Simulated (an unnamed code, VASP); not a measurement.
One calculation of GaN, two programs

INCAR

```
  PREC = Accurate
  ENCUT = 520
  EDIFF = 1E-6
  ISMEAR = 0
  SIGMA = 0.05
  LREAL = F
  LASPH = T
  NELM = 80
  ALGO = Normal
  ISIF = 2
  LWAVE = F
  LCHARG = F
  GGA = PE
  NBANDS = 46
```

KPOINTS

```
regular mesh
0
Gamma
  10 10 3
```

File POSCAR:

```
GaN
1.0
   -3.2184289111      0.0000000000      0.0000000000
   -1.6092144555     -2.7872411973      0.0000000000
   -4.0228752174     -2.3226080897     10.4860608832
Ga N
4 4
Direct
    0.2034919909      0.2034919909      0.1558158435
   -0.2131580091     -0.2131580091      0.6558158435
   -0.0881496757     -0.0881496757      0.9058158435
    0.3285003243      0.3285003243      0.4058158435
   -0.3701253243     -0.3701253243      0.8441841565
    0.0465246757      0.0465246757      0.3441841565
    0.5881830091      0.5881830091      0.0941841565
    0.1715330091      0.1715330091      0.5941841565
```

Input for the unnamed code:

```yaml
crystal:
  lattice:
    - [-3.2184289111, 0.0, 0.0]
    - [-1.6092144555, -2.7872411973, 0.0]
    - [-4.0228752174, -2.3226080897, 10.4860608832]
  atoms:
    - { symbol: Ga, position: [0.2034919909, 0.2034919909, 0.1558158435] }
    - { symbol: Ga, position: [-0.2131580091, -0.2131580091, 0.6558158435] }
    - { symbol: Ga, position: [-0.0881496757, -0.0881496757, 0.9058158435] }
    - { symbol: Ga, position: [0.3285003243, 0.3285003243, 0.4058158435] }
    - { symbol: "N", position: [-0.3701253243, -0.3701253243, 0.8441841565] }
    - { symbol: "N", position: [0.0465246757, 0.0465246757, 0.3441841565] }
    - { symbol: "N", position: [0.5881830091, 0.5881830091, 0.0941841565] }
    - { symbol: "N", position: [0.1715330091, 0.1715330091, 0.5941841565] }
basis:
  ecutwfc: 420
kpoints:
  mp_grid: { grid: [10, 10, 3] }
hamiltonian:
  xc: pbe
scf:
  occupations: { method: gaussian, width: 0.05 }
output:
  forces: true
  stress: true
  eigenvalues: true
```

Alike in both runs: task single point; functional PBE; k mesh 10 × 10 × 3; occupations gaussian, width 0.05 eV; no spin polarisation.

|  | VASP | unnamed code |
| --- | --- | --- |
| version | VASP 6.6.1 | unnamed code |
| potentials or method | VASP PAW PBE potentials, release 64 (Ga_d, N), cutoff 520 eV | scalar-relativistic, plane waves, PAW |
| valence electrons in the cell | 72 | 72 |

VASP gave:

* gap on the k mesh at the Fermi level (eV): 1.13
* least direct gap on the mesh (eV): 1.13
* pressure (GPa): -0.6
* traceless stress, the component that is largest in VASP (GPa): -5.69
* rms of the force components (eV/Å): 0.406

**Question.** What did the unnamed code give for the same quantities?

**Answer.** gap on the k mesh at the Fermi level (eV): 1.12; least direct gap on the mesh (eV): 1.12; pressure (GPa): -0.7; traceless stress, the component that is largest in VASP (GPa): -5.69; rms of the force components (eV/Å): 0.408.

Atom by atom the forces differ by 0.003 eV/Å (rms over components).

Time and hardware:

- unnamed code: 14 s of wall time on 2 threads of an Arm Neoverse V1, started by `dft run input.yaml --threads 2 --pin off --max-ram 5120MiB --backend cpu --events-out ev --progress --plain --runs-dir out`.

Each run was timed once on a shared host, so it is rough. A time includes anything else that the run computed. The unnamed code was a development build.
